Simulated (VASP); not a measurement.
Here is a VASP 6.6.1 calculation.

The input INCAR:

```
SYSTEM = NaAl15N15
PREC = Accurate ; ENCUT = 520
EDIFF = 1E-6 ; ISMEAR = -1
SIGMA = 0.01 ; LREAL = Auto
LASPH = .True. ; NELM = 120
ALGO = Normal ; ISIF = 2
LWAVE = .False. ; LCHARG = .False.
GGA = PE ; NBANDS = 84
NELECT = 126.0 ; GGA_COMPAT = .False.
```

The input KPOINTS:

```
regular mesh
0
Gamma
  1 1 1
  0 0 0
```

The input POSCAR:

```
NaAl15N15
1.0
    6.2595139128      0.0000000578      0.0000000000
   -3.1297570064      5.4208980350      0.0000000000
    0.0000000000      0.0000000000     10.0348065929
Al Na N
15 1 15
Direct
    0.3306553447      0.1703779515      0.1847407434
    0.3312831049      0.1695511745      0.7599060968
    0.1586058518      0.3424593753      0.9939217692
    0.3341747645      0.6753687296      0.2511833916
    0.1441836760      0.7723337492      0.5150119459
    0.3348446230      0.6623882047      0.7537290264
    0.1565622418      0.8228069778      0.9986142416
    0.8260112391      0.1669714663      0.2511365701
    0.7287674629      0.3564264813      0.5150798586
    0.8385372873      0.1660738835      0.7537688252
    0.6781440884      0.3443881331      0.9986808103
    0.8294463252      0.6714339179      0.2516395340
    0.6605365016      0.8403837735      0.5044400936
    0.8284212327      0.6726643749      0.7532755981
    0.6638130207      0.8371086833      1.0031092308
    0.2016214176      0.2996984598      0.4845890290
    0.1626510310      0.3388975583      0.1903760147
    0.3317934522      0.1690416494      0.9570501144
    0.1699872890      0.3309403753      0.7095010016
    0.3463518430      0.6982961459      0.4343884954
    0.1590847508      0.8302524111      0.1895714067
    0.3328607178      0.6753089493      0.9425036561
    0.1682801887      0.8358822367      0.6948722750
    0.8029107401      0.1543714389      0.4343626438
    0.6707798572      0.3417004503      0.1895911281
    0.8255003140      0.1679764379      0.9424793366
    0.6651404568      0.3328353038      0.6948805677
    0.8299477106      0.6702238597      0.4444379134
    0.6664381067      0.8347277338      0.1901080588
    0.8284339152      0.6723470383      0.9399301913
    0.6661556875      0.8348668519      0.6930814922
```

Potentials or basis: VASP PAW PBE potentials, release 64 (Al, Na_pv, N).

The run is started by

```console
$ cat potpaw_PBE.64/Al/POTCAR potpaw_PBE.64/Na_pv/POTCAR potpaw_PBE.64/N/POTCAR > POTCAR
$ mpirun -np 1 vasp_gam > vasp.out
```

Question: Predict the largest force.

Answer: 1.595 eV/Å.

Forces in eV/Å, atoms in the order of the input:
```
Al   0.213 -0.123 -0.092
Al   0.096 -0.042 -0.541
Al  -0.018 -0.005 -0.401
Al   0.116  0.014 -0.272
Al   0.057  0.478 -0.286
Al   0.151 -0.052 -0.383
Al  -0.080  0.288 -0.281
Al   0.044 -0.110 -0.258
Al  -0.389 -0.296 -0.292
Al   0.116 -0.096 -0.387
Al  -0.288 -0.089 -0.291
Al   0.131 -0.077 -0.517
Al  -0.393  0.222 -0.441
Al   0.112 -0.073 -0.368
Al  -0.182  0.104 -0.475
Na  -0.088  0.052 -0.183
N    0.075 -0.057  0.100
N    0.181 -0.099  0.868
N   -0.081  0.047  1.592
N    0.106  0.121  0.132
N   -0.212  0.431 -0.131
N    0.092 -0.239  0.296
N   -0.216 -0.001  0.337
N   -0.037 -0.142  0.128
N   -0.484 -0.024 -0.133
N    0.269  0.053  0.307
N   -0.103  0.170  0.340
N    0.764 -0.428  0.682
N   -0.109  0.059  0.482
N    0.382 -0.210  0.187
N   -0.226  0.126  0.281
```

Caveat: the k points lie up to 1.16 Å⁻¹ apart, too coarse for converged energies, forces and pressures; the cell carries a net charge on a neutralising background, which shifts energy and pressure.

The PBE single point behind this (31 atoms in its input) took 1.9 min of wall time on one MPI rank of Intel Xeon (Emerald Rapids). The host was shared with other jobs.
